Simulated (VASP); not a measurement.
K2SmReO6:

```
Sm O K Re
1.0
     0.00000    4.21233    4.21233
     4.21233    0.00000    4.21233
     4.21233    4.21233    0.00000
Sm O K Re
1 6 2 1
Direct
  0.50000 0.50000 0.50000
  0.75000 0.25000 0.25000
  0.25000 0.75000 0.25000
  0.25000 0.75000 0.75000
  0.75000 0.25000 0.75000
  0.25000 0.25000 0.75000
  0.75000 0.75000 0.25000
  0.25000 0.25000 0.25000
  0.75000 0.75000 0.75000
  0.00000 0.00000 0.00000
```

| Item | Value |
| --- | --- |
| Program | VASP 6.6.1 |
| Task | relaxation of cell and atoms |
| Functional | PBE |
| Potentials or basis | VASP PAW PBE potentials, release 64 (Sm, O, K_sv, Re) |
| Cutoff | 600 eV |
| k mesh | 5 × 5 × 5 |
| Occupations | fermi-dirac, width 0.1 eV |
| Spin | collinear spin, ferrimagnetic start |
| Starting moments | [5.41, -0.03, -0.03, -0.03, -0.03, -0.03, -0.03, 0.0, 0.0, 0.03] μB |

At the start: pressure -3.7 GPa; volume 14.95 Å³/atom.

Task: Where does the relaxation end?

Result: Over 8 steps the energy falls by 367.2 meV/atom and the volume is 15.05 Å³/atom (+0.7 %); space group Fm-3m (No. 225, to 0.05 Å); moment 5.00 μB per cell.

Step by step:
| step | energy change (eV) | largest force (eV/Å) | pressure (GPa) | volume (Å³) |
| --- | --- | --- | --- | --- |
| 1 | 0.0000 | 5.2400 | -3.67 | 149.49 |
| 2 | -2.9012 | 3.2564 | 14.77 | 142.20 |
| 3 | -3.5679 | 0.3105 | 4.36 | 144.12 |
| 4 | -3.5699 | 0.1444 | 4.87 | 144.02 |
| 5 | -3.6544 | 0.3182 | -2.08 | 152.61 |
| 6 | -3.6661 | 0.2658 | -0.44 | 150.30 |
| 7 | -3.6677 | 0.2307 | 0.45 | 150.60 |
| 8 | -3.6717 | 0.0022 | 0.07 | 150.46 |

Final structure:
```
Sm O K Re
1.0
     0.00000    4.22150    4.22150
     4.22150    0.00000    4.22150
     4.22150    4.22150    0.00000
Sm O K Re
1 6 2 1
Direct
  0.50000 0.50000 0.50000
  0.77449 0.22551 0.22551
  0.22551 0.77449 0.22551
  0.22551 0.77449 0.77449
  0.77449 0.22551 0.77449
  0.22551 0.22551 0.77449
  0.77449 0.77449 0.22551
  0.25000 0.25000 0.25000
  0.75000 0.75000 0.75000
  0.00000 0.00000 0.00000
```

Caveat: the magnetic or orbital state may not be the lowest; the electronic state changed during the relaxation; without U or exact exchange the f levels are misplaced, which can close gaps and shift moments and volumes.

The PBE cell relaxation behind this (10 atoms in its input) took 1.9 h of wall time on one MPI rank of Intel Xeon Platinum 8259CL (Skylake/Cascade Lake). The command was `mpirun -np 1 vasp_std > vasp.out`. The host was shared, so the time is rough.
